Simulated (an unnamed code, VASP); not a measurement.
**MgZr2O3: VASP beside the unnamed code**

```
CELL_PARAMETERS angstrom
3.00138 0.00000 0.00000
0.00000 3.00138 0.00000
0.00000 0.00000 10.47743
ATOMIC_POSITIONS crystal
Mg 0.50000 0.50000 0.15158
Zr 0.00000 0.00000 0.02411
Zr 0.50000 0.50000 0.49128
O 0.00000 0.00000 0.65145
O 0.00000 0.00000 0.32937
O 0.50000 0.50000 0.85221
```

Change from the starting cell: species swapped into the Zr3TiCu2 type (P4mm, No. 99).

Alike in both runs: task relaxation of cell and atoms; functional PBE; k mesh 4 × 4 × 1; occupations gaussian, width 0.15 eV; no spin polarisation.

|  | VASP | unnamed code |
| --- | --- | --- |
| version | VASP 6.6.1 | unnamed code |
| potentials or method | VASP PAW PBE potentials, release 64 (Mg, Zr_sv, O) | scalar-relativistic, plane waves, PAW |
| plane-wave cutoff (eV) | 600 | 420 |
| valence electrons in the cell | 44 | 52 |

|  | VASP | unnamed code | unnamed code less VASP |
| --- | --- | --- | --- |
| gap on the k mesh at the Fermi level, each at its own relaxed structure (eV) | none | none | - |
| relaxed volume (Å³/atom) | 13.06 | 13.17 | +0.105 |
| relaxed length of the cell vector where the two differ most in proportion (Å) | 9.032 | 9.084 | +0.0525 |

A gap of «none» marks a metal or a gap that the smearing closes. VASP's potentials hold 44 valence electrons a cell and the unnamed code's 52, so a difference there can come from the potentials and not from the codes.

The k mesh is coarse, so the values compare programs but aren't converged. Noted on VASP's run: the volume moved by over 15 %.

Time and hardware:

- unnamed code: 34 s of wall time on 1 thread of an Intel Xeon at 2.7 GHz, started by `dft run input.yaml --threads 1 --pin off --max-ram 2560MiB --backend cpu --events-out ev --progress --plain --runs-dir out`.

Each time is that of a single run on a shared host, so it is rough. The unnamed code's time covers its whole relaxation, of 17 steps. The unnamed code was a development build. These times show the scale of the cost.
